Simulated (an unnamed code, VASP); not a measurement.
# Two plane-wave programs on HfGe

```
Hf Ge
1.0
     3.21967    0.00000    0.00000
     0.00000    3.21967    0.00000
     0.00000    0.00000    4.10843
Hf Ge
1 1
Direct
  0.50000 0.50000 0.00000
  0.00000 0.00000 0.00000
```

Alike in both runs: task single point; functional HF; k mesh 4 × 4 × 4; occupations fermi-dirac, width 0.05 eV; no spin polarisation.

```csv
,VASP,unnamed code
version,VASP 6.6.1,unnamed code
potentials or method,"VASP PAW PBE potentials, release 64 (Hf_pv, Ge_d)",unnamed-code PAW
plane-wave cutoff (eV),520,420
valence electrons in the cell,24,40
```

```tsv
	VASP	unnamed code	unnamed code less VASP
gap on the k mesh at the Fermi level (eV)	none	none	-
pressure (GPa)	70.4	76.0	+5.65
traceless stress, the component that is largest in VASP (GPa)	-63.57	-68.13	-4.559
```

VASP's potentials were made for PBE, not for HF. A gap of «none» marks a metal or a gap that the smearing closes. Both programs put the cell under a high pressure, so it lies far from rest at this level. VASP's potentials hold 24 valence electrons a cell and the unnamed code's 40, so a difference there can come from the potentials and not from the codes.

The k mesh is coarse, so the values compare programs but aren't converged. Spin-orbit coupling is off throughout. Noted on VASP's run: the cell as given lies far from equilibrium. Noted on the unnamed code's run: the cell as given lies far from equilibrium.

Run times:

- unnamed code: 13 s of wall time on 1 NVIDIA H100 GPU, with 2 threads of an AMD EPYC 7R13 (Zen 3).

Each run was timed once on a shared host, so it is rough. A run may also have computed things that aren't shown. The unnamed code was a development build. These times show the scale of the cost.
